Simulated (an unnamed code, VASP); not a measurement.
# Two plane-wave programs on ZnTeOs

```
Zn Te Os
1.0
     4.38042    0.00000    0.00000
     0.00000    4.38042    0.00000
     0.00000    0.00000    5.93817
Zn Te Os
2 2 2
Cartesian
  2.1902 0.0000 1.5337
  0.0000 2.1902 4.4045
  2.1902 0.0000 4.2924
  0.0000 2.1902 1.6458
  0.0000 0.0000 0.0000
  2.1902 2.1902 0.0000
```

Alike in both runs: functional PBE; k mesh 4 × 4 × 4; occupations gaussian, width 0.1 eV; no spin polarisation.

The unnamed code relaxed the structure, and its values are those at the end. VASP's run is a single point on that final structure, the one shown.

|  | VASP | unnamed code |
| --- | --- | --- |
| version | VASP 6.6.1 | unnamed code |
| potentials or method | VASP PAW PBE potentials, release 64 (Zn, Te, Os) | scalar-relativistic, plane waves, PAW |
| plane-wave cutoff (eV) | 520 | 420 |
| valence electrons in the cell | 52 | 88 |

|  | VASP | unnamed code | unnamed code less VASP |
| --- | --- | --- | --- |
| gap on the k mesh at the Fermi level (eV) | none | none | - |
| pressure (GPa) | 0.3 | 0.2 | -0.12 |
| rms of the force components (eV/Å) | 0.020 | 0.010 | -0.0095 |

A gap of «none» marks a metal or a gap that the smearing closes. With one functional, cell and mesh, what is left measures potentials, basis and numerics. VASP's potentials hold 52 valence electrons a cell and the unnamed code's 88, so a difference there can come from the potentials and not from the codes.

Spin-orbit coupling is off throughout.

How long it took:

|  | unnamed code | VASP |
| --- | --- | --- |
| wall time | 86 s | not given |
| run on | 1 thread | 1 core |
| processor | Arm Neoverse V1 | AMD EPYC 7R13 (Zen 3) |
| launch command | `dft run input.yaml --threads 1 --pin off --max-ram 2560MiB --backend cpu --events-out ev --progress --plain --runs-dir out` | `mpirun -np 1 vasp_std > vasp.out` |

Each time is that of a single run on a host shared with other jobs, which can slow it. The unnamed code's time covers its whole relaxation, of 9 steps. The unnamed code was a development build.
